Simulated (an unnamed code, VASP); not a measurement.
Two plane-wave programs on Ge

The input INCAR:

```
SYSTEM = Ge
PREC = Accurate
ENCUT = 520
EDIFF = 1E-7
ISMEAR = 0
SIGMA = 0.1
LREAL = .FALSE.
LASPH = .TRUE.
NELM = 100
ALGO = Fast
ISIF = 2
LWAVE = .FALSE.
LCHARG = .TRUE.
GGA = PS
LELF = .TRUE.
LVHAR = .TRUE.
NBANDS = 66
```

Contents of KPOINTS:

```
regular mesh
0
G
  8 8 6
  0 0 0
```

File POSCAR:

```
Ge
1.0
    3.5208990000     -4.0762159000      0.0000000000
    3.5208990000      4.0762159000      0.0000000000
    0.0000000000      0.0000000000      7.0656769000
Ge
8
Direct
    0.3122730000      0.0453390000      0.4111820000
    0.4546610000      0.1877270000      0.0888180000
    0.0453390000      0.3122730000      0.5888180000
    0.1877270000      0.4546610000      0.9111820000
    0.9546610000      0.6877270000      0.4111820000
    0.6877270000      0.9546610000      0.5888180000
    0.8122730000      0.5453390000      0.0888180000
    0.5453390000      0.8122730000      0.9111820000
```

Input for the unnamed code:

```yaml
crystal:
  lattice:
    - [3.520899, -4.0762159, 0.0]
    - [3.520899, 4.0762159, 0.0]
    - [0.0, 0.0, 7.0656769]
  atoms:
    - { symbol: Ge, position: [0.312273, 0.045339, 0.411182] }
    - { symbol: Ge, position: [0.454661, 0.187727, 0.088818] }
    - { symbol: Ge, position: [0.045339, 0.312273, 0.588818] }
    - { symbol: Ge, position: [0.187727, 0.454661, 0.911182] }
    - { symbol: Ge, position: [0.954661, 0.687727, 0.411182] }
    - { symbol: Ge, position: [0.687727, 0.954661, 0.588818] }
    - { symbol: Ge, position: [0.812273, 0.545339, 0.088818] }
    - { symbol: Ge, position: [0.545339, 0.812273, 0.911182] }
basis:
  ecutwfc: 420
kpoints:
  mp_grid: { grid: [8, 8, 6] }
  band_path:
    path:
      - [[0.0, 0.0, 0.0], [-0.5, 0.5, 0.0], [-0.43652317, 0.56347683, 0.0]]
      - [[0.43652317, 0.43652317, 0.0], [0.0, 0.0, 0.0], [0.0, 0.0, 0.5], [0.43652317, 0.43652317, 0.5]]
      - [[-0.43652317, 0.56347683, 0.5], [-0.5, 0.5, 0.5], [-0.5, 0.5, 0.0]]
      - [[0.0, 0.0, 0.0], [0.0, 0.5, 0.0], [0.0, 0.5, 0.5], [0.0, 0.0, 0.5], [-0.5, 0.5, 0.5]]
    npoints: 14
hamiltonian:
  xc: pbesol
scf:
  occupations: { method: gaussian, width: 0.1 }
  n_extra_bands: 20
output:
  forces: true
  stress: true
  eigenvalues: true
  populations: true
  dos: { projected: true, de: 0.02, nscf_kmesh: { grid: [10, 10, 8] } }
  bader: true
  write_density: true
  write_potential: true
  elf: true
  volumetric_format: npy
```

Alike in both runs: task single point; functional PBEsol; k mesh 8 × 8 × 6; occupations gaussian, width 0.1 eV; no spin polarisation.

|  | VASP | unnamed code |
| --- | --- | --- |
| version | VASP 6.6.1 | unnamed code |
| potentials or method | VASP PAW PBE potentials, release 64 (Ge_d) | scalar-relativistic, plane waves, PAW |
| plane-wave cutoff (eV) | 520 | 420 |
| valence electrons in the cell | 112 | 112 |

The unnamed code gave:

```
gap on the k mesh at the Fermi level (eV)                     : none
pressure (GPa)                                                : -2.5
traceless stress, the component that is largest in VASP (GPa) : -0.08
rms of the force components (eV/Å)                            : 0.016
```

**Question.** What did VASP give for the same quantities?

**Answer.** gap on the k mesh at the Fermi level (eV): none; pressure (GPa): -2.6; traceless stress, the component that is largest in VASP (GPa): -0.08; rms of the force components (eV/Å): 0.016.

VASP's potentials were made for PBE, not for PBEsol. Atom by atom the forces differ by 0.001 eV/Å (rms over components). A gap of «none» marks a metal or a gap that the smearing closes. The functional is the same, so the differences come from potentials, cutoffs and numerics.

Run times:

|  | unnamed code | VASP |
| --- | --- | --- |
| wall time | 110 s | not given |
| run on | 4 threads | 1 core |
| processor | Arm Neoverse V1 | virtual AMD Turin |
| launch command | `dft run input.yaml --threads 4 --pin off --max-ram 8192MiB --backend cpu --events-out ev --progress --plain --runs-dir out` | `mpirun -np 1 vasp_std > vasp.out` |

Each time is that of a single run on a host shared with other jobs, which can slow it. A time includes anything else that the run computed. The unnamed code was a development build. These times show the scale of the cost.
